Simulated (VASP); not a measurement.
Input of a VASP 6.6.1 run:

File INCAR:

```
ALGO = Normal
EDIFF = 1E-6
ENCUT = 520
GGA = PS
ISIF = 2
ISMEAR = 0
ISPIN = 2
LASPH = T
LCHARG = F
LORBIT = 11
LREAL = F
LWAVE = F
MAGMOM = 0.61 0.61
NBANDS = 17
NELM = 150
PREC = Accurate
SIGMA = 0.01
```

File KPOINTS:

```
k-points
0
Gamma
  1 1 1
```

File POSCAR:

```
O
1.0
   10.0000000000      0.0000000000      0.0000000000
    0.0000000000     10.5000000000      0.0000000000
    0.0000000000      0.0000000000     11.0000000000
O
2
Direct
    0.5000000000      0.5000000000      0.4449587598
    0.5000000000      0.5000000000      0.5550412402
```

Potentials or basis: VASP PAW PBE potentials, release 64 (O).

The run is started by

```console
$ cat potpaw_PBE.64/O/POTCAR > POTCAR
$ mpirun -np 1 vasp_gam > vasp.out
```

Q: Estimate the gap between the frontier levels.

A: 2.26 eV.

Q: Estimate the net moment.

A: 2.00 μB per cell.

Q: What does it give for the largest force?

A: 1.305 eV/Å.

Forces on the atoms (eV/Å):
```
O    0.000  0.000 -1.305
O    0.000  0.000  1.305
```

Caveat: the standard files for N, O and F lose accuracy on very short bonds; the PAW data sets were made with another functional, which shifts forces and pressure a little.

The PBEsol single point behind this (2 atoms in its input) took 88 s of wall time on one MPI rank of Intel Xeon 6975P-C (Granite Rapids). The host was shared, so the time is rough.
